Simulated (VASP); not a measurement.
Set up this calculation in VASP 6.6.1, as the native input.

```yaml
Task: single point
Functional: PBE
Potentials_or_basis: VASP PAW PBE potentials, release 64 (Zn, S)
Cutoff: 520 eV
k_mesh: 10 × 10 × 10
Occupations: gaussian, width 0.1 eV
Spin: no spin polarisation
Dipole_correction: no
Further_INCAR_settings: ALGO = Normal; EDIFF = 1e-06; NBANDS = 32
```

The structure of Zn3S2 lies in POSCAR:

```
Zn3S2
1.0
    0.0000000000      3.9050862012      3.5776775817
    3.5739121526      0.0000000000      3.5776775817
    3.5739121526      3.9050862012      0.0000000000
Zn S
3 2
Direct
    0.1344172509      0.1344172509      0.8655827491
    0.7388306634      0.7388306634      0.7611693366
    0.2388306634      0.2388306634      0.2611693366
    0.7106923461      0.2368346335      0.7631653665
    0.2368346335      0.7106923461      0.2893076539
```

One way to write it, as run:

INCAR

```
SYSTEM = Zn3S2
PREC     = Accurate       ! precision mode
ENCUT    = 520            ! plane-wave cutoff, eV
EDIFF    = 1E-6           ! SCF threshold, eV
ISMEAR   = 0              ! smearing method
SIGMA    = 0.1            ! smearing width, eV
LREAL    = .FALSE.        ! projectors in reciprocal space
LASPH    = .TRUE.         ! aspherical terms in the spheres
NELM     = 100            ! most SCF steps
ALGO     = Normal         ! electronic algorithm
ISIF     = 2              ! what is computed and relaxed
LWAVE    = .FALSE.        ! write WAVECAR
LCHARG   = .FALSE.        ! write CHGCAR
GGA      = PE             ! functional
NBANDS   = 32             ! bands
```

KPOINTS

```
Automatic mesh
0
G
  10 10 10
  0 0 0
```

Potentials or basis: VASP PAW PBE potentials, release 64 (Zn, S).

Run with:

```sh
$ cat potpaw_PBE.64/Zn/POTCAR potpaw_PBE.64/S/POTCAR > POTCAR
$ mpirun -np 1 vasp_std > vasp.out
```

Results of the run:

```
Pressure               : 0.2 GPa
Largest force          : 0.012 eV/Å
Band gap on the k mesh : zero (band 24 reaches 3.65 eV, above the bottom of band 25 at 1.36 eV)
```

Wall time 8.5 min on 1 thread of Intel(R) Xeon(R) Platinum 8488C (Sapphire Rapids) (shared host), peak memory 0.54 GiB.
